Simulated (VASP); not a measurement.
# RaF2 (Pnnm) in VASP: single point with PBE

Aim: the single point of RaF2 with PBE.

All numbers are computed with VASP 6.6.1; they aren't measurements. Logs are shortened: lines on timing, memory, paths and dates and some standing lists are left out, and cuts for length are marked.

## Step 1: The cell of the first run

It takes space group Pnnm (No. 58, orthorhombic). The conventional cell has a = 6.573 Å, b = 6.774 Å, c = 4.424 Å, α = 90.00°, β = 90.00°, γ = 90.00°. Within 3.8 Å of Ra (site symmetry 2/m) lie 6 F at 2.85 to 2.91 Å. Within 3.8 Å of F (site symmetry m) lie 3 Ra at 2.85 to 2.91 Å and 1 F at 3.79 Å.

## Step 2: Single point, PBE

The input, INCAR:

```
SYSTEM = RaF2
PREC = Accurate ; ENCUT = 520
EDIFF = 1E-6 ; ISMEAR = 0
SIGMA = 0.05 ; LREAL = .FALSE.
LASPH = .TRUE. ; NELM = 100
ALGO = Normal ; ISIF = 2
LWAVE = .FALSE. ; LCHARG = .FALSE.
GGA = PE ; NBANDS = 33
```

The input, KPOINTS:

```
Automatic mesh
0
G
  4 4 4
  0 0 0
```

The input, POSCAR:

```
RaF2
1.0
    6.5734627894      0.0000000000      0.0000000000
    0.0000000000      6.7736163038      0.0000000000
    0.0000000000      0.0000000000      4.4244461082
Ra F
2 4
Direct
    0.0000000000      0.0000000000      0.0000000000
    0.5000000000      0.5000000000      0.5000000000
    0.2750000000      0.3250000000      0.0000000000
    0.7750000000      0.1750000000      0.5000000000
    0.2250000000      0.8250000000      0.5000000000
    0.7250000000      0.6750000000      0.0000000000
```

Potentials or basis: VASP PAW PBE potentials, release 64 (Ra_sv, F).

The run is started by

```console
$ cat potpaw_PBE.64/Ra_sv/POTCAR potpaw_PBE.64/F/POTCAR > POTCAR
$ mpirun -np 1 vasp_std > vasp.out
```

OUTCAR:

```text
SYSTEM = RaF2
   PREC = Accurate
   ENCUT = 520
   EDIFF = 1E-6
   ISMEAR = 0
   LREAL = .FALSE.
   LASPH = .TRUE.
   NELM = 100
   ISIF = 2
   GGA = PE

 ion  position               nearest neighbor table
   1  0.000  0.000  0.000-
   2  0.500  0.500  0.500-
   3  0.275  0.325  0.000-
   4  0.775  0.175  0.500-
   5  0.225  0.825  0.500-
   6  0.725  0.675  0.000-

  LATTYP: Found a simple orthorhombic cell.
 ALAT       =     4.4244461082
 B/A-ratio  =     1.4857142857
 C/A-ratio  =     1.5309523810

  Lattice vectors:

 A1 = (   0.0000000000,   0.0000000000,   4.4244461082)
 A2 = (   6.5734627894,   0.0000000000,   0.0000000000)
 A3 = (   0.0000000000,   6.7736163038,   0.0000000000)

Analysis of symmetry for initial positions (statically):
=====================================================================
 Subroutine PRICEL returns:
 Original cell was already a primitive cell.

 Routine SETGRP: Setting up the symmetry group for a
 simple orthorhombic supercell.

 Subroutine GETGRP returns: Found  8 space group operations
 (whereof  4 operations were pure point group operations)
 out of a pool of  8 trial point group operations.

The static configuration has the point symmetry C_2h.
 The point group associated with its full space group is D_2h.

Analysis of symmetry for dynamics (positions and initial velocities):
=====================================================================
 Subroutine PRICEL returns:
 Original cell was already a primitive cell.

 Routine SETGRP: Setting up the symmetry group for a
 simple orthorhombic supercell.

 Subroutine GETGRP returns: Found  8 space group operations
 (whereof  4 operations were pure point group operations)
 out of a pool of  8 trial point group operations.

The dynamic configuration has the point symmetry C_2h.
 The point group associated with its full space group is D_2h.

 Subroutine INISYM returns: Found  8 space group operations
 (whereof  4 operations are pure point group operations),
 and found     1 'primitive' translations

----------------------------------------------------------------------------------------

                                     Primitive cell

  volume of cell :     197.0034

  direct lattice vectors                    reciprocal lattice vectors
     6.573462789  0.000000000  0.000000000     0.152126821  0.000000000  0.000000000
[... 90 lines left out ...]
   LSORBIT =      F    spin-orbit coupling
   LASPH  =      T    aspherical Exc in radial PAW
   ENCUT  =  520.0 eV  38.22 Ry    6.18 a.u.  12.22 12.59  8.23*2*pi/ulx,y,z
   NELM   =    100;   NELMIN=  2; NELMDL= -5     # of ELM steps
   EDIFF  = 0.1E-05   stopping-criterion for ELM
   LREAL  =      F    real-space projection
   EDIFFG = 0.1E-04   stopping-criterion for IOM
   NSW    =      0    number of steps for IOM
   IBRION =     -1    ionic relax: 0-MD 1-quasi-New 2-CG
   NFREE  =      0    steps in history (QN), initial steepest desc. (CG)
   ISIF   =      2    stress and relaxation
   ISYM   =      2    0-nonsym 1-usesym 2-fastsym
   POTIM  = 0.5000    time-step for ionic-motion
   TEBEG  =    0.0;   TEEND  =   0.0 temperature during run
   PSTRESS=    0.0 pullay stress
   NELECT =      48.0000    total number of electrons
   NUPDOWN=      -1.0000    fix difference up-down
   EMIN   =  10.00;   EMAX   =-10.00  energy-range for DOS
   EFERMI =   0.00;   METHOD = LEGACY
   ISMEAR =     0;   SIGMA  =   0.05  broadening in eV -4-tet -1-fermi 0-gaus
   EFERMI_NEDOS =   21; number of points for ismear=-14 and -15
   IALGO  =     38    algorithm
   IMIX   =      4    mixing-type and parameters
     AMIX     =   0.40;   BMIX     =  1.00
     AMIX_MAG =   1.60;   BMIX_MAG =  1.00
  volume/ion in A,a.u.               =      32.83       221.57
  Fermi-wavevector in a.u.,A,eV,Ry     =   1.022502  1.932248 14.225021  1.045510
  Thomas-Fermi vector in A             =   2.156184
   LORBIT       =      0    0 simple, 1 ext, 2 COOP (PROOUT), +10 PAW based schemes
   GGA     = PE    functional components
   LHFCALC =     F    Hartree Fock is set to
   AEXX    =    0.0000 exact exchange contribution
   IVDW    =     0    specifies the selected vdW correction
   LEPSILON=     F    determine dielectric tensor
   LRPA    =     F    only Hartree local field effects (RPA)
 non-spin polarized calculation
 Gauss-broadening in eV      SIGMA  =   0.05
  energy-cutoff  :      520.00
  volume of cell :      197.00
 maximum number of plane-waves:      5342
 NGX is ok and might be reduce to    50
   NGX = 25   NGY = 25   NGZ = 17

 number of electron      48.0000040 magnetization

 Free energy of the ion-electron system (eV)
  ---------------------------------------------------
  ext. energy  EPLUGINS =         0.00000000
  ---------------------------------------------------
  free energy    TOTEN  =       -31.28016869 eV

  energy without entropy =      -31.28016869  energy(sigma->0) =      -31.28016869

 E-fermi :  -2.5647     XC(G=0):  -6.8535

 val. band max:       -2.8212230435   @ k =   0.0000   0.0000   0.0000
 cond. band min:       2.1563649539   @ k =   0.0000   0.0000   0.0000
 fundamental gap:      4.9775879974
 Fermi energy:        -2.5647239086

 k-point     1 :       0.0000    0.0000    0.0000
  band No.  band energies     occupation
      1     -28.8849      2.00000
      2     -28.8665      2.00000
      3     -21.5670      2.00000
      4     -21.5649      2.00000
      5     -21.5391      2.00000
      6     -21.5185      2.00000
[... 853 lines left out ...]
     32       5.9874      0.00000
     33       6.8225      0.00000

 [... further k-points ...]
[... 5 lines left out ...]
  --------------------------------------------------------------------------------------
  -------------------------------------------------------------------------------------
  Total       -6.2322249     -6.4130960     -5.8823328      0.0000000      0.0000000      0.0000000
  in kB      -50.6850626    -52.1560405    -47.8394813      0.0000000      0.0000000      0.0000000
  external PRESSURE =     -50.2268615 kB  Pullay stress =       0.0000000 kB

 VOLUME and BASIS-vectors are now :
 -----------------------------------------------------------------------------
  energy-cutoff  :      520.00
  volume of cell :      197.00
      direct lattice vectors                 reciprocal lattice vectors
     6.573462789  0.000000000  0.000000000     0.152126821  0.000000000  0.000000000
     0.000000000  6.773616304  0.000000000     0.000000000  0.147631628  0.000000000
     0.000000000  0.000000000  4.424446108     0.000000000  0.000000000  0.226016992

 POSITION                                       TOTAL-FORCE (eV/Angst)
 -----------------------------------------------------------------------------------
      0.00000      0.00000      0.00000         0.000000      0.000000      0.000000
      3.28673      3.38681      2.21222         0.000000      0.000000      0.000000
      1.80770      2.20143      0.00000         0.297345      0.058368      0.000000
      5.09443      1.18538      2.21222         0.297345     -0.058368      0.000000
      1.47903      5.58823      2.21222        -0.297345      0.058368      0.000000
      4.76576      4.57219      0.00000        -0.297345     -0.058368      0.000000
 -----------------------------------------------------------------------------------
    total drift:                                0.000000     -0.000000      0.000000

  FREE ENERGIE OF THE ION-ELECTRON SYSTEM (eV)
  ---------------------------------------------------
  free  energy   TOTEN  =       -31.2801686891 eV

  energy  without entropy=      -31.2801686891  energy(sigma->0) =      -31.28016869
```

OSZICAR:

```text
N       E                     dE             d eps       ncg     rms          rms(c)
DAV:   1     0.507639776064E+03    0.50764E+03   -0.20490E+04  1782   0.126E+03
DAV:   2     0.242026548772E+02   -0.48344E+03   -0.46821E+03  2638   0.326E+02
DAV:   3    -0.341443977933E+02   -0.58347E+02   -0.57947E+02  2276   0.127E+02
[... 10 lines left out ...]
DAV:  14    -0.312802252848E+02   -0.73871E-04   -0.54157E-04  2147   0.105E-01    0.365E-01
DAV:  15    -0.312801782220E+02    0.47063E-04   -0.14639E-04  2019   0.606E-02    0.103E-01
DAV:  16    -0.312801894126E+02   -0.11191E-04   -0.62813E-06  2202   0.158E-02    0.394E-02
DAV:  17    -0.312801778590E+02    0.11554E-04   -0.11505E-05  2169   0.169E-02    0.285E-02
DAV:  18    -0.312801684007E+02    0.94583E-05   -0.35215E-05  2140   0.278E-02    0.685E-03
DAV:  19    -0.312801686891E+02   -0.28846E-06   -0.10973E-06  1283   0.646E-03
   1 F= -.31280169E+02 E0= -.31280169E+02  d E =-.385906E-14
```

stdout:

```text
POSCAR found type information on POSCAR RaF
 POSCAR found :  2 types and       6 ions
 scaLAPACK will be used
 LDA part: xc-table for (Slater+PW92), standard interpolation
 POSCAR, INCAR and KPOINTS ok, starting setup
 FFT: planning ... GRIDC
 FFT: planning ... GRID_SOFT
 FFT: planning ... GRID
 WAVECAR not read
 entering main loop
```

Run time: 2 min. Hardware: 1 thread of Intel Xeon 6975P-C (Granite Rapids), shared host; peak memory 0.38 GiB.

Results:

```yaml
Free_energy: -31.2802 eV
Pressure: -5.0 GPa
Largest_force: 0.303 eV/Å
Band_gap_on_the_k_mesh: 4.98 eV
```

Forces on the atoms (eV/Å):
```
Ra   0.000  0.000  0.000
Ra   0.000  0.000  0.000
F    0.297  0.058  0.000
F    0.297 -0.058  0.000
F   -0.297  0.058  0.000
F   -0.297 -0.058  0.000
```

Caveat: the cell stands under tension; spin-orbit coupling is left out, which moves the levels of the heavy elements. A k mesh can miss the band edges.
